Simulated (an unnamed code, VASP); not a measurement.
**One calculation of Bi2Se3, two programs**

```xyz
5
Lattice="2.0292 1.1716 9.3505 -2.0292 1.1716 9.3505 0.0000 -2.3431 9.3505" Properties=species:S:1:pos:R:3 pbc="T T T"
Bi    0.0000    0.0000   16.8084
Bi    0.0000    0.0000   11.2430
Se    0.0000    0.0000   22.1129
Se    0.0000    0.0000    5.9385
Se    0.0000    0.0000    0.0000
```

Alike in both runs: task single point; functional RPBE; k mesh 8 × 8 × 8; occupations fermi-dirac, width 0.05 eV; no spin polarisation.

```csv
,VASP,unnamed code
version,VASP 6.6.1,unnamed code
potentials or method,"VASP PAW PBE potentials, release 64 (Bi_d, Se)",unnamed-code PAW
plane-wave cutoff (eV),520,420
valence electrons in the cell,48,78
```

The unnamed code gave:

* gap on the k mesh at the Fermi level (eV): 0.23
* least direct gap on the mesh (eV): 0.23
* pressure (GPa): 9.2
* rms of the force components (eV/Å): 0.285

Q: Estimate VASP's values.

A: gap on the k mesh at the Fermi level (eV): 0.23; least direct gap on the mesh (eV): 0.23; pressure (GPa): 9.2; rms of the force components (eV/Å): 0.291.

VASP's potentials were made for PBE, not for RPBE. Atom by atom the forces differ by 0.006 eV/Å (rms over components). The functional is the same, so the differences come from potentials, cutoffs and numerics. VASP's potentials hold 48 valence electrons a cell and the unnamed code's 78, so a difference there can come from the potentials and not from the codes.

Neither program's run includes spin-orbit coupling.

Run times:

|  | VASP | unnamed code |
| --- | --- | --- |
| wall time | not given | 11 s |
| run on | 1 core | 2 threads |
| processor | Intel Xeon Platinum 8259CL (Skylake/Cascade Lake) | Arm Neoverse V1 |
| launch command | `mpirun -np 1 vasp_std > vasp.out` | `dft run input.yaml --threads 2 --pin off --max-ram 5120MiB --backend cpu --events-out ev --progress --plain --runs-dir out` |

Each time is that of a single run on a shared host, so it is rough. A run may also have computed things that aren't shown. The unnamed code was a development build. These times show the scale of the cost.
